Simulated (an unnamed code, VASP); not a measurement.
One calculation of Sc, two programs

Contents of INCAR:

```
SYSTEM = Sc
PREC     = Accurate       ! precision mode
ENCUT    = 500            ! plane-wave cutoff, eV
EDIFF    = 1E-6           ! SCF threshold, eV
ISMEAR   = -1             ! smearing method
SIGMA    = 0.03           ! smearing width, eV
LREAL    = .False.        ! projectors in reciprocal space
LASPH    = .True.         ! aspherical terms in the spheres
NELM     = 120            ! most SCF steps
ALGO     = Normal         ! electronic algorithm
ISIF     = 2              ! what is computed and relaxed
LWAVE    = .False.        ! write WAVECAR
LCHARG   = .False.        ! write CHGCAR
GGA      = CA             ! functional
NBANDS   = 18             ! bands
GGA_COMPAT= .False.
```

KPOINTS

```
Automatic mesh
0
Gamma
  11 11 6
  0 0 0
```

POSCAR

```
Sc
1.0
    3.2269060027      0.0000000000      0.0000000000
   -1.6134530014      2.7945825740      0.0000000000
    0.0000000000      0.0000000000      5.0094253455
Sc
2
Direct
    0.3333333333      0.6666666667      0.2500000000
    0.6666666667      0.3333333333      0.7500000000
```

Input for the unnamed code:

```yaml
crystal:
  lattice:
    - [3.2269060027, 0.0, 0.0]
    - [-1.6134530014, 2.794582574, 0.0]
    - [0.0, 0.0, 5.0094253455]
  atoms:
    - { symbol: Sc, position: [0.3333333333, 0.6666666667, 0.25] }
    - { symbol: Sc, position: [0.6666666667, 0.3333333333, 0.75] }
hamiltonian:
  xc: lda
  pseudopotentials:
    kind: paw
    paw:
      Sc: "pseudopotentials/Sc.paw"
basis:
  ecutwfc: 420
  fft_grid_basis: typed
kpoints:
  mp_grid: { grid: [11, 11, 6], shift: [0, 0, 0] }
magnetization:
  spin_polarized: false
scf:
  occupations: { method: fermi_dirac, width: 0.03 }
  lower_state_search: "off"
output:
  stress: true
  write_density: true
  write_potential: true
  elf: true
  volumetric_format: npy
```

Alike in both runs: task single point; functional LDA; k mesh 11 × 11 × 6; occupations fermi-dirac, width 0.03 eV; no spin polarisation.

|  | VASP | unnamed code |
| --- | --- | --- |
| version | VASP 6.6.1 | unnamed code |
| potentials or method | VASP PAW LDA potentials, release 64 (Sc_sv), cutoff 500 eV | plane waves (420 eV) with PAW, scalar-relativistic |
| valence electrons in the cell | 22 | 22 |

VASP gave:

| Property | Result |
| --- | --- |
| pressure (GPa) | -0.2 |
| traceless stress, the component that is largest in VASP (GPa) | -0.21 |

What did the unnamed code give for the same quantities?

Pressure (GPa): -0.2; traceless stress, the component that is largest in VASP (GPa): -0.20.

LDA's correlation is that of Perdew and Zunger in VASP and of Perdew and Wang (1992) in the unnamed code.

Time and hardware:

- unnamed code: 1.2 s of wall time on 2 threads of an Arm Neoverse V2, started by `dft run input.yaml --threads 2 --pin off --max-ram 5120MiB --backend cpu --events-out ev --progress --plain --runs-dir out`.

Each time is that of a single run on a shared host, so it is rough. A run may also have computed things that aren't shown. The unnamed code was a development build.
